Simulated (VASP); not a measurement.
# Ti4B (Im-3m) in VASP: further runs

Ti4B is run at these levels: PBE; tasks: single point, relaxation of cell and atoms.

All numbers are computed with VASP 6.6.1; they aren't measurements. Logs are shortened: lines on timing, memory, paths and dates and some standing lists are left out, and cuts for length are marked.

## (1) The cell of the first run

It takes space group Im-3m (No. 229, cubic). The conventional cell has a = 5.407 Å, b = 5.407 Å, c = 5.407 Å, α = 90.00°, β = 90.00°, γ = 90.00°. Ti (site symmetry -3m) has 2 B at 2.34 Å and 6 Ti at 2.70 Å within 3.1 Å. B (site symmetry m-3m) has 8 Ti at 2.34 Å within 3.1 Å.

The cell was generated, and may not be a known phase.

## (2) Single point, PBE

INCAR reads:

```
SYSTEM = Ti4B
  PREC = Accurate
  ENCUT = 520
  EDIFF = 1E-6
  ISMEAR = 0
  SIGMA = 0.1
  LREAL = .False.
  LASPH = .True.
  NELM = 60
  ALGO = Fast
  ISIF = 2
  LWAVE = .False.
  LCHARG = .False.
  GGA = PE
  NBANDS = 34
```

KPOINTS reads:

```
regular mesh
0
Gamma
  10 10 10
  0 0 0
```

POSCAR reads:

```
Ti4B
1.0
   -2.7033163999      2.7033163999      2.7033163999
    2.7033163999     -2.7033163999      2.7033163999
    2.7033163999      2.7033163999     -2.7033163999
Ti B
4 1
Direct
    0.5000000000      0.5000000000      0.5000000000
    0.0000000000      0.0000000000      0.5000000000
    0.0000000000      0.5000000000      0.0000000000
    0.5000000000      0.0000000000      0.0000000000
    0.0000000000      0.0000000000      0.0000000000
```

Potentials or basis: VASP PAW PBE potentials, release 64 (Ti_sv, B).

Command:

```bash
$ cat potpaw_PBE.64/Ti_sv/POTCAR potpaw_PBE.64/B/POTCAR > POTCAR
$ mpirun -np 1 vasp_std > vasp.out
```

OUTCAR:

```text
SYSTEM = Ti4B
   PREC = Accurate
   ENCUT = 520
   EDIFF = 1E-6
   ISMEAR = 0
   LREAL = .False.
   LASPH = .True.
   NELM = 60
   ISIF = 2
   GGA = PE

 ion  position               nearest neighbor table
   1  0.500  0.500  0.500-   5 2.34   5 2.34   4 2.70   2 2.70   4 2.70   3 2.70   2 2.70   3 2.70

   2  0.000  0.000  0.500-   5 2.34   5 2.34   4 2.70   1 2.70   3 2.70   3 2.70   4 2.70   1 2.70

   3  0.000  0.500  0.000-   5 2.34   5 2.34   4 2.70   1 2.70   2 2.70   2 2.70   1 2.70   4 2.70

   4  0.500  0.000  0.000-   5 2.34   5 2.34   3 2.70   1 2.70   1 2.70   2 2.70   2 2.70   3 2.70

   5  0.000  0.000  0.000-   1 2.34   2 2.34   3 2.34   4 2.34   2 2.34   3 2.34   4 2.34   1 2.34

  LATTYP: Found a body centered cubic cell.
 ALAT       =     5.4066327998

  Lattice vectors:

 A1 = (  -2.7033163999,   2.7033163999,   2.7033163999)
 A2 = (   2.7033163999,  -2.7033163999,   2.7033163999)
 A3 = (   2.7033163999,   2.7033163999,  -2.7033163999)

Analysis of symmetry for initial positions (statically):
=====================================================================
 Subroutine PRICEL returns:
 Original cell was already a primitive cell.

 Routine SETGRP: Setting up the symmetry group for a
 body centered cubic supercell.

 Subroutine GETGRP returns: Found 48 space group operations
 (whereof 48 operations were pure point group operations)
 out of a pool of 48 trial point group operations.

The static configuration has the point symmetry O_h .

Analysis of symmetry for dynamics (positions and initial velocities):
=====================================================================
 Subroutine PRICEL returns:
 Original cell was already a primitive cell.

 Routine SETGRP: Setting up the symmetry group for a
 body centered cubic supercell.

 Subroutine GETGRP returns: Found 48 space group operations
 (whereof 48 operations were pure point group operations)
 out of a pool of 48 trial point group operations.

The dynamic configuration has the point symmetry O_h .

 Subroutine INISYM returns: Found 48 space group operations
 (whereof 48 operations are pure point group operations),
 and found     1 'primitive' translations

----------------------------------------------------------------------------------------

                                     Primitive cell

  volume of cell :      79.0225

  direct lattice vectors                    reciprocal lattice vectors
    -2.703316400  2.703316400  2.703316400     0.000000000  0.184958002  0.184958002
     2.703316400 -2.703316400  2.703316400     0.184958002  0.000000000  0.184958002
     2.703316400  2.703316400 -2.703316400     0.184958002  0.184958002  0.000000000

  length of vectors
     4.682281354  4.682281354  4.682281354     0.261570115  0.261570115  0.261570115

  position of ions in fractional coordinates (direct lattice)
     0.500000000  0.500000000  0.500000000
     0.000000000  0.000000000  0.500000000
     0.000000000  0.500000000  0.000000000
     0.500000000  0.000000000  0.000000000
     0.000000000  0.000000000  0.000000000

  ion indices of the primitive-cell ions
   primitive index   ion index
                 1           1
                 2           2
                 3           3
                 4           4
                 5           5

----------------------------------------------------------------------------------------

 KPOINTS: regular mesh

Automatic generation of k-mesh.
 Grid dimensions read from file:
 generate k-points for:   10   10   10

 Generating k-lattice:

  Cartesian coordinates                     Fractional coordinates (reciprocal lattice)
     0.000000000  0.018495800  0.018495800     0.100000000  0.000000000  0.000000000
     0.018495800  0.000000000  0.018495800     0.000000000  0.100000000  0.000000000
     0.018495800  0.018495800  0.000000000     0.000000000  0.000000000  0.100000000

  Length of vectors
     0.026157011  0.026157011  0.026157011

  Shift w.r.t. Gamma in fractional coordinates (k-lattice)
     0.000000000  0.000000000  0.000000000

 Subroutine IBZKPT returns following result:
 ===========================================

 Found     47 irreducible k-points:

 Following reciprocal coordinates:
            Coordinates               Weight
  0.000000  0.000000  0.000000      1.000000
  0.100000  0.000000  0.000000     12.000000
  0.200000  0.000000  0.000000     12.000000
  0.300000  0.000000  0.000000     12.000000
  0.400000  0.000000  0.000000     12.000000
  0.500000  0.000000  0.000000      6.000000
[... 16 lines left out ...]
  0.300000  0.300000  0.100000      8.000000
 -0.300000  0.300000  0.100000     24.000000
 [... further k-points ...]
   k-points           NKPTS =     47   k-points in BZ     NKDIM =     47   number of bands    NBANDS=     34
   number of dos      NEDOS =    301   number of ions     NIONS =      5
   total plane-waves  NPLWV =  46656
   dimension x,y,z NGX =    36 NGY =   36 NGZ =   36
   dimension x,y,z NGXF=    72 NGYF=   72 NGZF=   72
   ions per type =               4   1
   NGX,Y,Z   is equivalent  to a cutoff of  12.78, 12.78, 12.78 a.u.
   NGXF,Y,Z  is equivalent  to a cutoff of  25.56, 25.56, 25.56 a.u.
 SYSTEM =  Ti4B
   PREC   = accura    normal or accurate (medium, high low for compatibility)
   ISTART =      0    job   : 0-new  1-cont  2-samecut
   ICHARG =      2    charge: 1-file 2-atom 10-const
   ISPIN  =      1    spin polarized calculation?
   LNONCOLLINEAR =      F non collinear calculations
   LSORBIT =      F    spin-orbit coupling
   LASPH  =      T    aspherical Exc in radial PAW
   ENCUT  =  520.0 eV  38.22 Ry    6.18 a.u.   8.71  8.71  8.71*2*pi/ulx,y,z
   NELM   =     60;   NELMIN=  2; NELMDL= -5     # of ELM steps
   EDIFF  = 0.1E-05   stopping-criterion for ELM
   LREAL  =      F    real-space projection
   EDIFFG = 0.1E-04   stopping-criterion for IOM
   NSW    =      0    number of steps for IOM
   IBRION =     -1    ionic relax: 0-MD 1-quasi-New 2-CG
   NFREE  =      0    steps in history (QN), initial steepest desc. (CG)
   ISIF   =      2    stress and relaxation
   ISYM   =      2    0-nonsym 1-usesym 2-fastsym
   POTIM  = 0.5000    time-step for ionic-motion
   TEBEG  =    0.0;   TEEND  =   0.0 temperature during run
   PSTRESS=    0.0 pullay stress
   NELECT =      51.0000    total number of electrons
   NUPDOWN=      -1.0000    fix difference up-down
   EMIN   =  10.00;   EMAX   =-10.00  energy-range for DOS
   EFERMI =   0.00;   METHOD = LEGACY
   ISMEAR =     0;   SIGMA  =   0.10  broadening in eV -4-tet -1-fermi 0-gaus
   EFERMI_NEDOS =   21; number of points for ismear=-14 and -15
   IALGO  =     68    algorithm
   IMIX   =      4    mixing-type and parameters
     AMIX     =   0.40;   BMIX     =  1.00
     AMIX_MAG =   1.60;   BMIX_MAG =  1.00
  volume/ion in A,a.u.               =      15.80       106.65
  Fermi-wavevector in a.u.,A,eV,Ry     =   1.414755  2.673500 27.232506  2.001533
  Thomas-Fermi vector in A             =   2.536265
   LORBIT       =      0    0 simple, 1 ext, 2 COOP (PROOUT), +10 PAW based schemes
   GGA     = PE    functional components
   LHFCALC =     F    Hartree Fock is set to
   AEXX    =    0.0000 exact exchange contribution
   IVDW    =     0    specifies the selected vdW correction
   LEPSILON=     F    determine dielectric tensor
   LRPA    =     F    only Hartree local field effects (RPA)
 non-spin polarized calculation
 RMM-DIIS sequential band-by-band and
 Gauss-broadening in eV      SIGMA  =   0.10
  energy-cutoff  :      520.00
  volume of cell :       79.02
 maximum number of plane-waves:      2214
   NGX = 17   NGY = 17   NGZ = 17

 number of electron      50.9999984 magnetization

 Free energy of the ion-electron system (eV)
  ---------------------------------------------------
  ext. energy  EPLUGINS =         0.00000000
  ---------------------------------------------------
  free energy    TOTEN  =       -36.85923022 eV

  energy without entropy =      -36.82683138  energy(sigma->0) =      -36.84303080

 E-fermi :   7.5486     XC(G=0): -11.2990

 val. band max:        7.5425908477   @ k =  -0.4000   0.5000   0.2000
 cond. band min:       7.5546825579   @ k =   0.2000   0.2000   0.1000
 fundamental gap:      0.0120917102
 Fermi energy:         7.5486447372

 k-point     1 :       0.0000    0.0000    0.0000
  band No.  band energies     occupation
      1     -49.0588      2.00000
      2     -48.8698      2.00000
      3     -48.8698      2.00000
      4     -48.8698      2.00000
      5     -25.5435      2.00000
      6     -25.5435      2.00000
[... 26 lines left out ...]
     33       9.8939      0.00000
     34       9.8940      0.00000

 k-point     2 :       0.1000    0.0000    0.0000
  band No.  band energies     occupation
      1     -49.0541      2.00000
      2     -48.8744      2.00000
      3     -48.8700      2.00000
      4     -48.8700      2.00000
      5     -25.5422      2.00000
      6     -25.5422      2.00000
[... 26 lines left out ...]
     33       9.8563      0.00000
     34       9.9973      0.00000

 k-point     3 :       0.2000    0.0000    0.0000
  band No.  band energies     occupation
      1     -49.0406      2.00000
      2     -48.8877      2.00000
      3     -48.8704      2.00000
      4     -48.8703      2.00000
      5     -25.5428      2.00000
      6     -25.5428      2.00000
[... 26 lines left out ...]
     33       9.9014      0.00000
     34      10.3339      0.00000

 k-point     4 :       0.3000    0.0000    0.0000
  band No.  band energies     occupation
      1     -49.0195      2.00000
      2     -48.9085      2.00000
      3     -48.8708      2.00000
      4     -48.8707      2.00000
      5     -25.5437      2.00000
      6     -25.5436      2.00000
[... 26 lines left out ...]
     33      10.0261      0.00000
     34      10.4037      0.00000

 k-point     5 :       0.4000    0.0000    0.0000
  band No.  band energies     occupation
      1     -48.9931      2.00000
      2     -48.9347      2.00000
      3     -48.8712      2.00000
      4     -48.8710      2.00000
      5     -25.5444      2.00000
      6     -25.5443      2.00000
[... 621 lines left out ...]
 k-point    22 :      -0.2000    0.2000    0.1000
  band No.  band energies     occupation
      1     -49.0368      2.00000
      2     -48.8914      2.00000
      3     -48.8869      2.00000
      4     -48.8540      2.00000
      5     -25.5616      2.00000
      6     -25.5480      2.00000
[... 26 lines left out ...]
     33       9.9970      0.00000
     34      10.1984      0.00000

 k-point    23 :       0.3000    0.3000    0.1000
  band No.  band energies     occupation
      1     -48.9321      2.00000
      2     -48.9319      2.00000
      3     -48.9319      2.00000
      4     -48.8751      2.00000
      5     -25.3513      2.00000
      6     -25.3513      2.00000
[... 26 lines left out ...]
     33       9.7473      0.00000
     34       9.8355      0.00000

 k-point    24 :      -0.3000    0.3000    0.1000
  band No.  band energies     occupation
      1     -49.0167      2.00000
      2     -48.9111      2.00000
      3     -48.8935      2.00000
      4     -48.8482      2.00000
      5     -25.5694      2.00000
      6     -25.5184      2.00000
[... 26 lines left out ...]
     33      10.1838      0.00000
     34      10.2990      0.00000

 [... further k-points ...]

------------------------ aborting loop because EDIFF is reached ----------------------------------------

  FORCE on cell =-STRESS in cart. coord.  units (eV):
  Direction    XX          YY          ZZ          XY          YZ          ZX
  --------------------------------------------------------------------------------------
  -------------------------------------------------------------------------------------
  Total       -0.0636583     -0.0636583     -0.0636583     -0.0000000      0.0000000     -0.0000000
  in kB       -1.2906685     -1.2906685     -1.2906685     -0.0000000      0.0000000     -0.0000000
  external PRESSURE =      -1.2906685 kB  Pullay stress =       0.0000000 kB

 VOLUME and BASIS-vectors are now :
 -----------------------------------------------------------------------------
  energy-cutoff  :      520.00
  volume of cell :       79.02
      direct lattice vectors                 reciprocal lattice vectors
    -2.703316400  2.703316400  2.703316400     0.000000000  0.184958002  0.184958002
     2.703316400 -2.703316400  2.703316400     0.184958002  0.000000000  0.184958002
     2.703316400  2.703316400 -2.703316400     0.184958002  0.184958002  0.000000000

 POSITION                                       TOTAL-FORCE (eV/Angst)
 -----------------------------------------------------------------------------------
      1.35166      1.35166      1.35166         0.000000      0.000000      0.000000
      1.35166      1.35166     -1.35166        -0.000000      0.000000     -0.000000
      1.35166     -1.35166      1.35166         0.000000     -0.000000     -0.000000
     -1.35166      1.35166      1.35166        -0.000000      0.000000      0.000000
      0.00000      0.00000      0.00000        -0.000000     -0.000000      0.000000
 -----------------------------------------------------------------------------------
    total drift:                               -0.000000     -0.000000      0.000000

  FREE ENERGIE OF THE ION-ELECTRON SYSTEM (eV)
  ---------------------------------------------------
  free  energy   TOTEN  =       -36.8592302172 eV

  energy  without entropy=      -36.8268313798  energy(sigma->0) =      -36.84303080
```

Run time: 3.5 min. Hardware: 1 thread of Intel Xeon Platinum 8559C (Emerald Rapids), shared host; peak memory 0.26 GiB.

What came out:

- Free energy: -36.8592 eV
- Pressure: -0.1 GPa
- Band gap on the k mesh: zero (an odd number of electrons rules out a gap without spin polarisation)

Levels at points of the mesh, in eV from the Fermi level:
| k point | band 23 | band 24 | band 25 | band 26 | band 27 | band 28 |
| --- | --- | --- | --- | --- | --- | --- |
| (0.00, 0.00, 0.00) | -0.23 | -0.23 | -0.23 | 0.01 | 0.01 | 0.01 |
| (0.50, 0.00, 0.00) | -0.65 | -0.32 | -0.17 | 0.24 | 0.44 | 0.48 |
| (0.50, 0.50, 0.50) | -1.29 | -0.49 | -0.49 | -0.49 | -0.33 | -0.33 |

## (3) Relaxation of cell and atoms, PBE

This run uses another cell than the first one, of 15.76 Å³/atom.

INCAR reads:

```
PREC     = Accurate       # precision mode
ENCUT    = 600            # plane-wave cutoff, eV
EDIFF    = 1E-6           # SCF threshold, eV
ISMEAR   = 0              # smearing method
SIGMA    = 0.1            # smearing width, eV
LREAL    = F              # projectors in reciprocal space
LASPH    = T              # aspherical terms in the spheres
NELM     = 80             # most SCF steps
ALGO     = Fast           # electronic algorithm
ISIF     = 3              # what is computed and relaxed
LWAVE    = F              # write WAVECAR
LCHARG   = F              # write CHGCAR
GGA      = PE             # functional
IBRION   = 2              # ionic algorithm
NSW      = 100            # ionic steps
EDIFFG   = -0.01          # ionic threshold
```

KPOINTS reads:

```
Automatic mesh
0
Gamma
  10 10 10
```

POSCAR, as its differences from that of step 2:

```diff
@@ -2,5 +2,5 @@
 1.0
-   -2.7033163999      2.7033163999      2.7033163999
-    2.7033163999     -2.7033163999      2.7033163999
-    2.7033163999      2.7033163999     -2.7033163999
+   -2.7008609627      2.7008609627      2.7008609627
+    2.7008609627     -2.7008609627      2.7008609627
+    2.7008609627      2.7008609627     -2.7008609627
 Ti B
```

Potentials or basis: VASP PAW PBE potentials, release 64 (Ti_sv, B).

Command:

```bash
$ cat potpaw_PBE.64/Ti_sv/POTCAR potpaw_PBE.64/B/POTCAR > POTCAR
$ mpirun -np 1 vasp_std > vasp.out
```

It took 6.1 min on 1 thread of Intel Xeon Platinum 8559C (Emerald Rapids), shared host; peak memory 0.32 GiB.

Results (log left out):

```yaml
Free_energy: -36.8596 eV
Relaxed_volume: 15.80 Å³/atom
Relaxed_cell: a = 4.682 Å, b = 4.682 Å, c = 4.682 Å, α = 109.47°, β = 109.47°, γ = 109.47°
Space_group_after_relaxing_to_0.1_Å: Im-3m (No. 229)
Energy_gained_by_relaxing: 0.0 meV/atom
Ionic_steps: 2
Pressure_after_relaxing: -0.1 GPa
Band_gap_on_the_k_mesh: zero (an odd number of electrons rules out a gap without spin polarisation)
```

Final structure:
```
CELL_PARAMETERS angstrom
-2.70292 2.70292 2.70292
2.70292 -2.70292 2.70292
2.70292 2.70292 -2.70292
ATOMIC_POSITIONS crystal
Ti 0.50000 0.50000 0.50000
Ti 0.00000 0.00000 0.50000
Ti 0.00000 0.50000 0.00000
Ti 0.50000 0.00000 0.00000
B 0.00000 0.00000 0.00000
```

Levels at points of the mesh, in eV from the Fermi level:
```tsv
k point	band 23	band 24	band 25	band 26	band 27	band 28
(0.00, 0.00, 0.00)	-0.23	-0.23	-0.23	0.01	0.01	0.01
(0.50, 0.00, 0.00)	-0.65	-0.32	-0.17	0.24	0.44	0.48
(0.50, 0.50, 0.50)	-1.29	-0.49	-0.49	-0.49	-0.33	-0.33
```
